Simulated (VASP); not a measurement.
# GaAs (P1) in VASP: single point with PBEsol

Aim: the single point of GaAs with PBEsol.

All numbers are computed with VASP 6.6.1; they aren't measurements. Logs are shortened: lines on timing, memory, paths and dates and some standing lists are left out, and cuts for length are marked.

**1. The cell of the first run**

The typed cell holds 16 atoms: a = 7.576 Å, b = 7.576 Å, c = 7.576 Å, α = 60.00°, β = 60.00°, γ = 60.00°.

**2. Single point, PBEsol**

INCAR

```
PREC     = Accurate       # precision mode
ENCUT    = 520            # plane-wave cutoff, eV
EDIFF    = 1E-6           # SCF threshold, eV
ISMEAR   = -1             # smearing method
SIGMA    = 0.069          # smearing width, eV
LREAL    = Auto         
LASPH    = T              # aspherical terms in the spheres
NELM     = 60             # most SCF steps
ALGO     = Normal         # electronic algorithm
ISIF     = 2              # what is computed and relaxed
LWAVE    = F              # write WAVECAR
LCHARG   = F              # write CHGCAR
GGA      = PS             # functional
NBANDS   = 86             # bands
```

KPOINTS

```
Automatic mesh
0
Gamma
  2 2 2
```

POSCAR

```
GaAs
1.0
    0.0000000000      5.3573150000      5.3573150000
    5.3573150000      0.0000000000      5.3573150000
    5.3573150000      5.3573150000      0.0000000000
Ga As
8 8
Direct
   -0.0075472508     -0.0009715688      0.0086450022
   -0.0040528698     -0.0264525233      0.5110152194
   -0.0022721270      0.4925227469      0.0033138802
    0.0029531584      0.5045148549      0.4962235747
    0.5005017439      0.0058519053      0.0017337976
    0.4940035260      0.0049663871      0.5057963737
    0.4959694362      0.5160001792     -0.0094328036
    0.4790674060      0.5218283786      0.4981965779
    0.2523830501      0.2502724779      0.2544215713
    0.2534476692      0.2443479616      0.7461846093
    0.2489784528      0.7606332650      0.2479357663
    0.2497898668      0.7439573742      0.7569383170
    0.7387802472      0.2579684973      0.2560432791
    0.7451954944      0.2626582532      0.7419156798
    0.7662160989      0.7386287721      0.2479383796
    0.7715716735      0.7275277821      0.7522483744
```

Potentials or basis: VASP PAW PBE potentials, release 64 (Ga_d, As).

On the command line:

```
$ cat potpaw_PBE.64/Ga_d/POTCAR potpaw_PBE.64/As/POTCAR > POTCAR
$ mpirun -np 1 vasp_std > vasp.out
```

OUTCAR:

```text
PREC = Accurate
   ENCUT = 520
   EDIFF = 1E-6
   ISMEAR = -1
   LREAL = Auto
   LASPH = T
   NELM = 60
   ISIF = 2
   GGA = PS

 ion  position               nearest neighbor table
   1  0.992  0.999  0.009-  15 2.61  11 2.66  13 2.71  10 2.71  12 2.72  14 2.76
   2  0.996  0.974  0.511-  16 2.52  11 2.56  12 2.68  13 2.75  14 2.80   9 2.86
   3  0.998  0.493  0.003-  16 2.56  15 2.63  13 2.65  12 2.70  10 2.71   9 2.71
   4  0.003  0.505  0.496-  16 2.57  15 2.60   9 2.66  14 2.68  10 2.68  11 2.69
   5  0.501  0.006  0.002-  11 2.66   9 2.66  14 2.69  10 2.69  15 2.74  16 2.83
   6  0.494  0.005  0.506-  10 2.57   9 2.64  13 2.67  12 2.71  15 2.81  16 2.81
[... 8 lines left out ...]
  15  0.766  0.739  0.248-   4 2.60   1 2.61   3 2.63   8 2.71   5 2.74   6 2.81
  16  0.772  0.728  0.752-   2 2.52   3 2.56   4 2.57   7 2.62   6 2.81   5 2.83

  LATTYP: Found a face centered cubic cell.
 ALAT       =    10.7146300000

  Lattice vectors:

 A1 = (   0.0000000000,   5.3573150000,   5.3573150000)
 A2 = (   5.3573150000,   0.0000000000,   5.3573150000)
 A3 = (   5.3573150000,   5.3573150000,   0.0000000000)

Analysis of symmetry for initial positions (statically):
=====================================================================
 Subroutine PRICEL returns:
 Original cell was already a primitive cell.

 Routine SETGRP: Setting up the symmetry group for a
 face centered cubic supercell.

 Subroutine GETGRP returns: Found  1 space group operations
 (whereof  1 operations were pure point group operations)
 out of a pool of 48 trial point group operations.

The static configuration has the point symmetry C_1 .

Analysis of symmetry for dynamics (positions and initial velocities):
=====================================================================
 Subroutine PRICEL returns:
 Original cell was already a primitive cell.

 Routine SETGRP: Setting up the symmetry group for a
 face centered cubic supercell.

 Subroutine GETGRP returns: Found  1 space group operations
 (whereof  1 operations were pure point group operations)
 out of a pool of 48 trial point group operations.

The dynamic configuration has the point symmetry C_1 .

 Subroutine INISYM returns: Found  1 space group operations
 (whereof  1 operations are pure point group operations),
 and found     1 'primitive' translations

[... 104 lines left out ...]
   NELM   =     60;   NELMIN=  2; NELMDL= -5     # of ELM steps
   EDIFF  = 0.1E-05   stopping-criterion for ELM
   LREAL  =      T    real-space projection
   EDIFFG = 0.1E-04   stopping-criterion for IOM
   NSW    =      0    number of steps for IOM
[... 5 lines left out ...]
   TEBEG  =    0.0;   TEEND  =   0.0 temperature during run
   PSTRESS=    0.0 pullay stress
   NELECT =     144.0000    total number of electrons
   NUPDOWN=      -1.0000    fix difference up-down
   EMIN   =  10.00;   EMAX   =-10.00  energy-range for DOS
   EFERMI =   0.00;   METHOD = LEGACY
   ISMEAR =    -1;   SIGMA  =   0.07  broadening in eV -4-tet -1-fermi 0-gaus
   EFERMI_NEDOS =   21; number of points for ismear=-14 and -15
   IALGO  =     38    algorithm
   IMIX   =      4    mixing-type and parameters
     AMIX     =   0.40;   BMIX     =  1.00
     AMIX_MAG =   1.60;   BMIX_MAG =  1.00
  volume/ion in A,a.u.               =      19.22       129.70
  Fermi-wavevector in a.u.,A,eV,Ry     =   1.271272  2.402356 21.988817  1.616132
  Thomas-Fermi vector in A             =   2.404214
   LORBIT       =      0    0 simple, 1 ext, 2 COOP (PROOUT), +10 PAW based schemes
   GGA     = PS    functional components
   LHFCALC =     F    Hartree Fock is set to
   AEXX    =    0.0000 exact exchange contribution
   IVDW    =     0    specifies the selected vdW correction
   LEPSILON=     F    determine dielectric tensor
   LRPA    =     F    only Hartree local field effects (RPA)
 non-spin polarized calculation
  energy-cutoff  :      520.00
  volume of cell :      307.52
 maximum number of plane-waves:      8363
   NGX = 29   NGY = 29   NGZ = 29

 number of electron     144.0000006 magnetization

 Free energy of the ion-electron system (eV)
  ---------------------------------------------------
  ext. energy  EPLUGINS =         0.00000000
  ---------------------------------------------------
  free energy    TOTEN  =       -65.19988102 eV

  energy without entropy =      -64.79394455  energy(sigma->0) =      -64.99691279

 E-fermi :   5.3036     XC(G=0): -10.8180

 val. band max:        5.2986468055   @ k =   0.5000   0.5000   0.5000
 cond. band min:       5.3079761754   @ k =   0.5000   0.0000   0.0000
 fundamental gap:      0.0093293699
 Fermi energy:         5.3036391895

 k-point     1 :       0.0000    0.0000    0.0000
  band No.  band energies     occupation
      1      -9.5659      2.00000
      2      -9.5564      2.00000
      3      -9.5421      2.00000
      4      -9.4200      2.00000
      5      -9.4185      2.00000
      6      -9.4050      2.00000
[... 685 lines left out ...]
     83       9.3042      0.00000
     84       9.3811      0.00000
 [bands above 84 left out]

------------------------ aborting loop because EDIFF is reached ----------------------------------------

  FORCE on cell =-STRESS in cart. coord.  units (eV):
  Direction    XX          YY          ZZ          XY          YZ          ZX
  --------------------------------------------------------------------------------------
  -------------------------------------------------------------------------------------
  Total        1.1846419      0.8033690      1.3014644      0.5782175     -0.3223279      0.1890274
  in kB        6.1720031      4.1855650      6.7806501      3.0125221     -1.6793333      0.9848358
  external PRESSURE =       5.7127394 kB  Pullay stress =       0.0000000 kB

 VOLUME and BASIS-vectors are now :
 -----------------------------------------------------------------------------
  energy-cutoff  :      520.00
  volume of cell :      307.52
      direct lattice vectors                 reciprocal lattice vectors
     0.000000000  5.357315000  5.357315000    -0.093330334  0.093330334  0.093330334
     5.357315000  0.000000000  5.357315000     0.093330334 -0.093330334  0.093330334
     5.357315000  5.357315000  0.000000000     0.093330334  0.093330334 -0.093330334

 POSITION                                       TOTAL-FORCE (eV/Angst)
 -----------------------------------------------------------------------------------
      5.39842      5.36320     10.66899        -0.054536      0.000166      0.110665
      7.95327      8.07327     10.55120         0.278066     -0.017857      0.290049
      2.65635      5.36290      7.98374        -0.114972      0.269671      0.048416
      5.36127      2.67425      2.71867        -0.247376      0.081932     -0.045752
      0.04064      2.69063      2.71270        -0.007693      0.049487      0.079595
      2.73632      5.35624      2.67314        -0.221834      0.024483      0.027799
[... 8 lines left out ...]
      5.28535      5.43314      8.06193         0.042886      0.132914      0.191823
      7.92763      8.16358      8.03115        -0.372499      0.268424     -0.150892
 -----------------------------------------------------------------------------------
    total drift:                               -0.006150      0.018617      0.009122

  FREE ENERGIE OF THE ION-ELECTRON SYSTEM (eV)
  ---------------------------------------------------
  free  energy   TOTEN  =       -65.1998810169 eV

  energy  without entropy=      -64.7939445531  energy(sigma->0) =      -64.99691279
```

stdout:

```text
POSCAR found type information on POSCAR GaAs
 POSCAR found :  2 types and      16 ions
 scaLAPACK will be used
 -----------------------------------------------------------------------------
|                                                                             |
|                                                                             |
|     You enforced a specific xc type in the INCAR file but a different       |
|     I HOPE YOU KNOW WHAT YOU ARE DOING!                                     |
|                                                                             |
 -----------------------------------------------------------------------------

 LDA part: xc-table for (Slater+PW92), standard interpolation
 POSCAR, INCAR and KPOINTS ok, starting setup
 FFT: planning ... GRIDC
 FFT: planning ... GRID_SOFT
 FFT: planning ... GRID
 WAVECAR not read
 entering main loop
```

It took 6.1 min on 1 thread of AMD EPYC 7R13 (Zen 3), shared host; peak memory 0.46 GiB.

Results:

```yaml
Free_energy: -65.1999 eV
Pressure: 0.6 GPa
Largest_force: 0.505 eV/Å
Band_gap_on_the_k_mesh: zero (band 72 reaches 5.51 eV, above the bottom of band 73 at 5.23 eV)
```

Forces in eV/Å, atoms in the order of the input:
```
Ga  -0.055  0.000  0.111
Ga   0.278 -0.018  0.290
Ga  -0.115  0.270  0.048
Ga  -0.247  0.082 -0.046
Ga  -0.008  0.049  0.080
Ga  -0.222  0.024  0.028
Ga   0.024  0.152 -0.079
Ga  -0.199  0.202 -0.004
As   0.312 -0.112  0.020
As   0.141 -0.242 -0.217
As   0.027 -0.063  0.217
As   0.018  0.007 -0.162
As   0.352 -0.283 -0.226
As   0.024 -0.469 -0.100
As   0.043  0.133  0.192
As  -0.372  0.268 -0.151
```

Levels at points of the mesh, in eV from the Fermi level:
```csv
k point,band 70,band 71,band 72,band 73,band 74,band 75,band 76,band 77
"(0.00, 0.00, 0.00)",0.18,0.19,0.20,0.21,0.22,0.25,0.26,2.53
"(0.50, 0.00, 0.00)",-0.21,-0.18,-0.10,-0.07,-0.02,0.00,0.07,0.16
"(0.00, 0.50, 0.00)",-0.18,-0.14,-0.12,-0.06,-0.05,0.02,0.05,0.12
"(0.00, 0.00, 0.50)",-0.26,-0.22,-0.14,-0.07,-0.04,0.09,0.15,0.19
"(0.50, 0.50, 0.50)",-0.31,-0.21,-0.12,-0.07,-0.01,0.07,0.12,0.23
"(0.50, 0.50, 0.00)",-0.19,-0.12,0.02,0.26,0.31,1.68,1.74,1.78
"(0.00, 0.50, 0.50)",-0.18,-0.11,-0.07,0.27,0.31,1.69,1.72,1.75
"(0.50, 0.00, 0.50)",-0.17,-0.13,-0.05,0.28,0.30,1.68,1.73,1.74
```

Caveat: the k points lie up to 0.51 Å⁻¹ apart; the PAW data sets were made with another functional, which shifts forces and pressure a little.
